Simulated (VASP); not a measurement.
# Lu (Fd-3m) in VASP: a series of runs

Runs on Lu. Level: PBE. Tasks: electric field gradients.

All numbers are computed with VASP 6.6.1; they aren't measurements. Logs are shortened: lines on timing, memory, paths and dates and some standing lists are left out, and cuts for length are marked.

**1. The cell of the first run**

Symmetry: Fd-3m, No. 227, cubic system. Conventional cell: a = 7.261 Å, b = 7.261 Å, c = 7.261 Å, α = 90.00°, β = 90.00°, γ = 90.00°. Within 4.1 Å of Lu (site symmetry -43m) lie 4 Lu at 3.14 Å.

This isn't the form of Lu at room conditions, which is hcp.

**2. Electric field gradients, PBE (47.86 Å³/atom)**

INCAR reads:

```
SYSTEM = Lu
  PREC = Accurate
  ENCUT = 520
  EDIFF = 1E-8
  ISMEAR = -1
  SIGMA = 0.03
  LREAL = .False.
  LASPH = .True.
  NELM = 80
  ALGO = Normal
  ISIF = 2
  LWAVE = .False.
  LCHARG = .False.
  GGA = PE
  LEFG = .True.
  NBANDS = 32
```

KPOINTS reads:

```
regular mesh
0
Gamma
  11 11 11
  0 0 0
```

POSCAR reads:

```
Lu
1.0
    0.0000000000      3.6306749650      3.6306749650
    3.6306749650      0.0000000000      3.6306749650
    3.6306749650      3.6306749650      0.0000000000
Lu
2
Direct
    0.0000000000      0.0000000000      0.0000000000
    0.2500000000      0.2500000000      0.2500000000
```

Potentials or basis: VASP PAW PBE potentials, release 64 (Lu).

The run is started by

```bash
> cat potpaw_PBE.64/Lu/POTCAR > POTCAR
> mpirun -np 1 vasp_std > vasp.out
```

OUTCAR:

```text
SYSTEM = Lu
   PREC = Accurate
   ENCUT = 520
   EDIFF = 1E-8
   ISMEAR = -1
   LREAL = .False.
   LASPH = .True.
   NELM = 80
   ISIF = 2
   GGA = PE

 ion  position               nearest neighbor table
   1  0.000  0.000  0.000-   2 3.14   2 3.14   2 3.14   2 3.14
   2  0.250  0.250  0.250-   1 3.14   1 3.14   1 3.14   1 3.14

  LATTYP: Found a face centered cubic cell.
 ALAT       =     7.2613499300

  Lattice vectors:

 A1 = (   0.0000000000,   3.6306749650,   3.6306749650)
 A2 = (   3.6306749650,   0.0000000000,   3.6306749650)
 A3 = (   3.6306749650,   3.6306749650,   0.0000000000)

Analysis of symmetry for initial positions (statically):
=====================================================================
 Subroutine PRICEL returns:
 Original cell was already a primitive cell.

 Routine SETGRP: Setting up the symmetry group for a
 face centered cubic supercell.

 Subroutine GETGRP returns: Found 48 space group operations
 (whereof 24 operations were pure point group operations)
 out of a pool of 48 trial point group operations.

The static configuration has the point symmetry T_d .
 The point group associated with its full space group is O_h .

Analysis of symmetry for dynamics (positions and initial velocities):
=====================================================================
 Subroutine PRICEL returns:
 Original cell was already a primitive cell.

 Routine SETGRP: Setting up the symmetry group for a
 face centered cubic supercell.

 Subroutine GETGRP returns: Found 48 space group operations
 (whereof 24 operations were pure point group operations)
 out of a pool of 48 trial point group operations.

The dynamic configuration has the point symmetry T_d .
 The point group associated with its full space group is O_h .

 Subroutine INISYM returns: Found 48 space group operations
 (whereof 24 operations are pure point group operations),
 and found     1 'primitive' translations

----------------------------------------------------------------------------------------

                                     Primitive cell

  volume of cell :      95.7177

  direct lattice vectors                    reciprocal lattice vectors
     0.000000000  3.630674965  3.630674965    -0.137715440  0.137715440  0.137715440
     3.630674965  0.000000000  3.630674965     0.137715440 -0.137715440  0.137715440
     3.630674965  3.630674965  0.000000000     0.137715440  0.137715440 -0.137715440

  length of vectors
     5.134549776  5.134549776  5.134549776     0.238530139  0.238530139  0.238530139

  position of ions in fractional coordinates (direct lattice)
     0.000000000  0.000000000  0.000000000
     0.250000000  0.250000000  0.250000000

  ion indices of the primitive-cell ions
   primitive index   ion index
                 1           1
                 2           2

----------------------------------------------------------------------------------------

 KPOINTS: regular mesh

Automatic generation of k-mesh.
 Grid dimensions read from file:
 generate k-points for:   11   11   11

 Generating k-lattice:

  Cartesian coordinates                     Fractional coordinates (reciprocal lattice)
    -0.012519585  0.012519585  0.012519585     0.090909091  0.000000000  0.000000000
     0.012519585 -0.012519585  0.012519585     0.000000000  0.090909091  0.000000000
     0.012519585  0.012519585 -0.012519585     0.000000000  0.000000000  0.090909091

  Length of vectors
     0.021684558  0.021684558  0.021684558

  Shift w.r.t. Gamma in fractional coordinates (k-lattice)
     0.000000000  0.000000000  0.000000000

 Subroutine IBZKPT returns following result:
 ===========================================

 Found     56 irreducible k-points:

 Following reciprocal coordinates:
            Coordinates               Weight
  0.000000  0.000000  0.000000      1.000000
  0.090909  0.000000  0.000000      8.000000
  0.181818  0.000000  0.000000      8.000000
  0.272727  0.000000  0.000000      8.000000
  0.363636  0.000000  0.000000      8.000000
  0.454545  0.000000  0.000000      8.000000
[... 16 lines left out ...]
 -0.272727  0.181818  0.000000     24.000000
 -0.181818  0.181818  0.000000     12.000000
 [... further k-points ...]
   k-points           NKPTS =     56   k-points in BZ     NKDIM =     56   number of bands    NBANDS=     32
   number of dos      NEDOS =    301   number of ions     NIONS =      2
   total plane-waves  NPLWV =  64000
   dimension x,y,z NGX =    40 NGY =   40 NGZ =   40
   dimension x,y,z NGXF=    80 NGYF=   80 NGZF=   80
   ions per type =               2
   NGX,Y,Z   is equivalent  to a cutoff of  12.95, 12.95, 12.95 a.u.
   NGXF,Y,Z  is equivalent  to a cutoff of  25.90, 25.90, 25.90 a.u.
 SYSTEM =  Lu
   PREC   = accura    normal or accurate (medium, high low for compatibility)
   ISTART =      0    job   : 0-new  1-cont  2-samecut
   ICHARG =      2    charge: 1-file 2-atom 10-const
   ISPIN  =      1    spin polarized calculation?
   LNONCOLLINEAR =      F non collinear calculations
   LSORBIT =      F    spin-orbit coupling
   LASPH  =      T    aspherical Exc in radial PAW
   ENCUT  =  520.0 eV  38.22 Ry    6.18 a.u.   9.55  9.55  9.55*2*pi/ulx,y,z
   NELM   =     80;   NELMIN=  2; NELMDL= -5     # of ELM steps
   EDIFF  = 0.1E-07   stopping-criterion for ELM
   LREAL  =      F    real-space projection
   EDIFFG = 0.1E-06   stopping-criterion for IOM
   NSW    =      0    number of steps for IOM
   IBRION =     -1    ionic relax: 0-MD 1-quasi-New 2-CG
   NFREE  =      0    steps in history (QN), initial steepest desc. (CG)
   ISIF   =      2    stress and relaxation
   ISYM   =      2    0-nonsym 1-usesym 2-fastsym
   POTIM  = 0.5000    time-step for ionic-motion
   TEBEG  =    0.0;   TEEND  =   0.0 temperature during run
   PSTRESS=    0.0 pullay stress
   NELECT =      50.0000    total number of electrons
   NUPDOWN=      -1.0000    fix difference up-down
   EMIN   =  10.00;   EMAX   =-10.00  energy-range for DOS
   EFERMI =   0.00;   METHOD = LEGACY
   ISMEAR =    -1;   SIGMA  =   0.03  broadening in eV -4-tet -1-fermi 0-gaus
   EFERMI_NEDOS =   21; number of points for ismear=-14 and -15
   IALGO  =     38    algorithm
   IMIX   =      4    mixing-type and parameters
     AMIX     =   0.40;   BMIX     =  1.00
     AMIX_MAG =   1.60;   BMIX_MAG =  1.00
  volume/ion in A,a.u.               =      47.86       322.97
  Fermi-wavevector in a.u.,A,eV,Ry     =   1.318462  2.491531 23.651563  1.738341
  Thomas-Fermi vector in A             =   2.448430
   LORBIT       =      0    0 simple, 1 ext, 2 COOP (PROOUT), +10 PAW based schemes
   GGA     = PE    functional components
   LHFCALC =     F    Hartree Fock is set to
   AEXX    =    0.0000 exact exchange contribution
   IVDW    =     0    specifies the selected vdW correction
   LEPSILON=     F    determine dielectric tensor
   LRPA    =     F    only Hartree local field effects (RPA)
 non-spin polarized calculation
  energy-cutoff  :      520.00
  volume of cell :       95.72
 maximum number of plane-waves:      2637
 NGX is ok and might be reduce to    40
   NGX = 19   NGY = 19   NGZ = 19

 number of electron      50.0000016 magnetization

 Free energy of the ion-electron system (eV)
  ---------------------------------------------------
  ext. energy  EPLUGINS =         0.00000000
  ---------------------------------------------------
  free energy    TOTEN  =        -5.04168101 eV

  energy without entropy =       -5.02756130  energy(sigma->0) =       -5.03462115

 E-fermi :   0.1459     XC(G=0):  -8.3170

 val. band max:        0.0909941409   @ k =   0.1818   0.0909   0.0000
 cond. band min:       0.1476913935   @ k =  -0.1818   0.1818   0.0000
 fundamental gap:      0.0566972526
 Fermi energy:         0.1458650204

 k-point     1 :       0.0000    0.0000    0.0000
  band No.  band energies     occupation
      1     -57.0344      2.00000
      2     -56.9684      2.00000
      3     -27.7998      2.00000
      4     -27.7998      2.00000
      5     -27.7998      2.00000
      6     -27.4835      2.00000
[... 24 lines left out ...]
     31       2.0525      0.00000
     32       5.2000      0.00000

 k-point     2 :       0.0909    0.0000    0.0000
  band No.  band energies     occupation
      1     -57.0334      2.00000
      2     -56.9694      2.00000
      3     -27.8025      2.00000
      4     -27.8025      2.00000
      5     -27.7988      2.00000
      6     -27.4849      2.00000
[... 24 lines left out ...]
     31       2.0476      0.00000
     32       5.1742      0.00000

 k-point     3 :       0.1818    0.0000    0.0000
  band No.  band energies     occupation
      1     -57.0306      2.00000
      2     -56.9722      2.00000
      3     -27.8097      2.00000
      4     -27.8097      2.00000
      5     -27.7964      2.00000
      6     -27.4887      2.00000
[... 24 lines left out ...]
     31       2.0703      0.00000
     32       5.0849      0.00000

 k-point     4 :       0.2727    0.0000    0.0000
  band No.  band energies     occupation
      1     -57.0264      2.00000
      2     -56.9764      2.00000
      3     -27.8186      2.00000
      4     -27.8186      2.00000
      5     -27.7931      2.00000
      6     -27.4936      2.00000
[... 24 lines left out ...]
     31       2.2125      0.00000
     32       4.9011      0.00000

 k-point     5 :       0.3636    0.0000    0.0000
  band No.  band energies     occupation
      1     -57.0218      2.00000
      2     -56.9811      2.00000
      3     -27.8264      2.00000
      4     -27.8264      2.00000
      5     -27.7902      2.00000
      6     -27.4981      2.00000
[... 584 lines left out ...]
     31       2.6037      0.00000
     32       4.0367      0.00000

 k-point    22 :      -0.3636    0.1818    0.0000
  band No.  band energies     occupation
      1     -57.0160      2.00000
      2     -56.9868      2.00000
      3     -27.8560      2.00000
      4     -27.8353      2.00000
      5     -27.7480      2.00000
      6     -27.5404      2.00000
[... 24 lines left out ...]
     31       2.8182      0.00000
     32       3.6663      0.00000

 k-point    23 :      -0.2727    0.1818    0.0000
  band No.  band energies     occupation
      1     -57.0202      2.00000
      2     -56.9826      2.00000
      3     -27.8497      2.00000
      4     -27.8271      2.00000
      5     -27.7598      2.00000
      6     -27.5279      2.00000
[... 24 lines left out ...]
     31       2.5747      0.00000
     32       3.8989      0.00000

 k-point    24 :      -0.1818    0.1818    0.0000
  band No.  band energies     occupation
      1     -57.0248      2.00000
      2     -56.9780      2.00000
      3     -27.8378      2.00000
      4     -27.8183      2.00000
      5     -27.7743      2.00000
      6     -27.5124      2.00000
[... 24 lines left out ...]
     31       2.2737      0.00000
     32       4.3490      0.00000

 [... further k-points ...]

------------------------ aborting loop because EDIFF is reached ----------------------------------------

  FORCE on cell =-STRESS in cart. coord.  units (eV):
  Direction    XX          YY          ZZ          XY          YZ          ZX
  --------------------------------------------------------------------------------------
  -------------------------------------------------------------------------------------
  Total        0.4146365      0.4146365      0.4146365      0.0000000      0.0000000      0.0000000
  in kB        6.9404245      6.9404245      6.9404245      0.0000000      0.0000000      0.0000000
  external PRESSURE =       6.9404245 kB  Pullay stress =       0.0000000 kB

 VOLUME and BASIS-vectors are now :
 -----------------------------------------------------------------------------
  energy-cutoff  :      520.00
  volume of cell :       95.72
      direct lattice vectors                 reciprocal lattice vectors
     0.000000000  3.630674965  3.630674965    -0.137715440  0.137715440  0.137715440
     3.630674965  0.000000000  3.630674965     0.137715440 -0.137715440  0.137715440
     3.630674965  3.630674965  0.000000000     0.137715440  0.137715440 -0.137715440

 POSITION                                       TOTAL-FORCE (eV/Angst)
 -----------------------------------------------------------------------------------
      0.00000      0.00000      0.00000         0.000000      0.000000      0.000000
      1.81534      1.81534      1.81534        -0.000000     -0.000000     -0.000000
 -----------------------------------------------------------------------------------
    total drift:                               -0.000000     -0.000000      0.000000

  FREE ENERGIE OF THE ION-ELECTRON SYSTEM (eV)
  ---------------------------------------------------
  free  energy   TOTEN  =        -5.0416810065 eV

  energy  without entropy=       -5.0275612955  energy(sigma->0) =       -5.03462115

 Electric field gradients (V/A^2)
---------------------------------------------------------------------
 ion       V_xx      V_yy      V_zz      V_xy      V_xz      V_yz
---------------------------------------------------------------------
   1       0.000    -0.000     0.000     0.000     0.000     0.000
   2       0.000     0.000     0.000     0.000     0.000     0.000
---------------------------------------------------------------------

 Electric field gradients after diagonalization (V/A^2)
 (convention: |V_zz| > |V_xx| > |V_yy|)
----------------------------------------------------------------------
 ion       V_xx      V_yy      V_zz     asymmetry (V_yy - V_xx)/ V_zz
----------------------------------------------------------------------
   1      -0.000    -0.000     0.001       0.000
   2      -0.000    -0.000     0.001       0.000
----------------------------------------------------------------------

           NMR quadrupolar parameters

 Cq : quadrupolar parameter    Cq=e*Q*V_zz/h
 eta: asymmetry parameters     (V_yy - V_xx)/ V_zz
 Q  : nuclear electric quadrupole moment in mb (millibarn)
----------------------------------------------------------------------
 ion       Cq(MHz)       eta       Q (mb)
----------------------------------------------------------------------
   1       0.000       0.000       1.000
   2       0.000       0.000       1.000
----------------------------------------------------------------------
```

Run time: 5.3 min. Hardware: 1 thread of Intel Xeon Platinum 8259CL at 2.50GHz (Skylake/Cascade Lake), shared host; peak memory 0.33 GiB.

Results:

```
Free energy                             : -5.0417 eV
Pressure                                : 0.7 GPa
Band gap on the k mesh                  : zero (bands 25 and 26 overlap by 1.17 eV)
Largest electric field gradient by atom : under 0.05 V/Å² on every atom
```

Caveat: spin-orbit coupling is left out, which moves the levels of the heavy elements.

[end of part 1 of 2]

The gap in the log of VASP goes by the Fermi energy; the results here count the filled bands.